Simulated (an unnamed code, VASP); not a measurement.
One calculation of HfO2, two programs

```
Hf O
1.0
     3.71976    0.00000    0.00000
     0.00000    3.71976    0.00000
     0.00000    0.00000    5.13044
Hf O
2 4
Cartesian
  1.8599 1.8599 2.5652
  0.0000 0.0000 0.0000
  0.0000 1.8599 3.5397
  1.8599 0.0000 4.1559
  1.8599 0.0000 1.5907
  0.0000 1.8599 0.9745
```

Change from the starting cell: epitaxial_xy strain +4.0%.

Alike in both runs: task single point; functional HSE06; k mesh 4 × 4 × 4; no spin polarisation.

|  | VASP | unnamed code |
| --- | --- | --- |
| version | VASP 6.6.1 | unnamed code |
| potentials or method | VASP PAW PBE potentials, release 64 (Hf_pv, O) | plane waves, PAW |
| plane-wave cutoff (eV) | 520 | 420 |
| occupations | gaussian, width 0.01 eV | fixed |
| valence electrons in the cell | 44 | 76 |

|  | VASP | unnamed code | unnamed code less VASP |
| --- | --- | --- | --- |
| gap on the k mesh at the Fermi level (eV) | 5.48 | 5.60 | +0.114 |
| pressure (GPa) | -18.2 | -14.4 | +3.81 |
| traceless stress, the component that is largest in VASP (GPa) | 14.81 | 14.23 | -0.586 |
| rms of the force components (eV/Å) | 0.030 | 0.013 | -0.0170 |

Atom by atom the forces differ by 0.043 eV/Å (rms over components). VASP's potentials hold 44 valence electrons a cell and the unnamed code's 76, so a difference there can come from the potentials and not from the codes. The unnamed code's warnings: stress exchange threshold loose, stress scf threshold loose.

The k mesh is coarse, so the values compare programs but aren't converged. Spin-orbit coupling is off throughout.

Run times:

- unnamed code: 47 s of wall time on 1 NVIDIA H100 GPU, with 2 threads of an AMD EPYC 7R13 (Zen 3).

Each run was timed once on a shared host, so it is rough. A run may also have computed things that aren't shown. The unnamed code was a development build.
